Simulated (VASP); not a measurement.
Runs of VASP 6.6.1 on PbF2. The structure is that of space group Fm-3m (No. 225), or close to it. The cells are those of the table. 

```tsv
level	cell	cutoff (eV)	smearing	gap on the mesh (eV)	pressure (GPa)
PBE	a = 4.260, b = 4.260, c = 4.166 Å, angles 60.7, 60.7, 58.5°, 3 atoms	600	fermi-dirac 0.02 eV	4.31	(a)
r2SCAN	a = 4.174, b = 4.166 Å, angles 60.1, 59.9, 60.1°, 3 atoms	660	gaussian 0.01 eV	4.92	0.7
PBE	a = 4.166 Å, angles 60.0°, 3 atoms	600	fermi-dirac 0.02 eV	4.41	3.9
r2SCAN	a = 4.166, b = 4.205, c = 4.205 Å, angles 59.4, 60.3, 60.3°, 3 atoms	660	gaussian 0.01 eV	4.89	(b)
r2SCAN	a = 4.260, b = 4.260, c = 4.166 Å, angles 60.7, 60.7, 58.5°, 3 atoms	660	gaussian 0.01 eV	4.82	-2.3
PBE	a = 4.174, b = 4.166 Å, angles 60.1, 59.9, 60.1°, 3 atoms	600	fermi-dirac 0.02 eV	4.41	(c)
PBE	a = 4.166, b = 4.205, c = 4.205 Å, angles 59.4, 60.3, 60.3°, 3 atoms	600	fermi-dirac 0.02 eV	4.38	2.4
r2SCAN	a = 4.166 Å, angles 60.0°, 3 atoms	660	gaussian 0.01 eV	4.93	1.1
```

Alike in all rows: task single point; potentials or basis VASP PAW PBE potentials, release 64 (Pb_d, F); no spin polarisation; k mesh 8 × 8 × 8.

Estimate the missing entries.

(a) 0.5; (b) -0.4; (c) 3.6.

Caveats: spin-orbit coupling is left out, which moves the levels of the heavy elements; the PAW data sets were made with another functional, which shifts forces and pressure a little (at least some runs); the cell stands under pressure (at least some runs).

A k mesh can miss the band edges, and the runs leave out spin-orbit coupling on Pb.

Wall times with 3 atoms in the input: PBE single point (4 runs), 18 to 36 s each; r2SCAN single point (4 runs), 70 s to 2.5 min each. They ran on one MPI rank of Intel Xeon 6975P-C (Granite Rapids). Launch command: `mpirun -np 1 vasp_std > vasp.out`. The times give a sense of scale, and aren't a controlled comparison. The hosts were shared, so the times are rough.
